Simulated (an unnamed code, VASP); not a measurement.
Y3NbO2 in VASP and in the unnamed code

```
Y Nb O
1.0
     5.57959    0.00000    0.00000
    -2.78979    4.83206    0.00000
     0.00000    0.00000    3.77820
Y Nb O
3 1 2
Direct
  0.50000 0.00000 0.50000
  0.00000 0.50000 0.50000
  0.50000 0.50000 0.50000
  0.00000 0.00000 0.00000
  0.33333 0.66667 0.00000
  0.66667 0.33333 0.00000
```

Change from the starting cell: species swapped into the LaGe2Ir3 type (P6/mmm, No. 191).

Alike in both runs: task single point; functional PBE; k mesh 6 × 6 × 4; occupations gaussian, width 0.1 eV; collinear spin.

```csv
,VASP,unnamed code
version,VASP 6.6.1,unnamed code
potentials or method,"VASP PAW PBE potentials, release 64 (Y_sv, Nb_sv, O)","scalar-relativistic, plane waves, PAW"
plane-wave cutoff (eV),520,420
valence electrons in the cell,58,58
```

```csv
,VASP,unnamed code,unnamed code less VASP
gap on the k mesh at the Fermi level (eV),none,none,-
pressure (GPa),8.6,8.7,+0.08
"traceless stress, the component that is largest in VASP (GPa)",-30.78,-30.77,+0.007
net moment per atom (μB),0.48,0.47,0.000
size of the moment on the site where the two differ most (μB),1.79,2.05,+0.268
```

Site moments also hang on the region over which each program counts them. A gap of «none» marks a metal or a gap that the smearing closes. The unnamed code's warnings: no starting moments.

The k mesh is coarse, so the values compare programs but aren't converged.

Time and hardware:

- unnamed code: 11 s of wall time on 1 thread of an Intel Xeon 6975P-C (Granite Rapids), started by `dft run input.yaml --threads 1 --pin off --max-ram 2560MiB --backend cpu --events-out ev --progress --plain --runs-dir out`.

Each run was timed once on a host shared with other jobs, which can slow it. A run may also have computed things that aren't shown. The unnamed code was a development build.
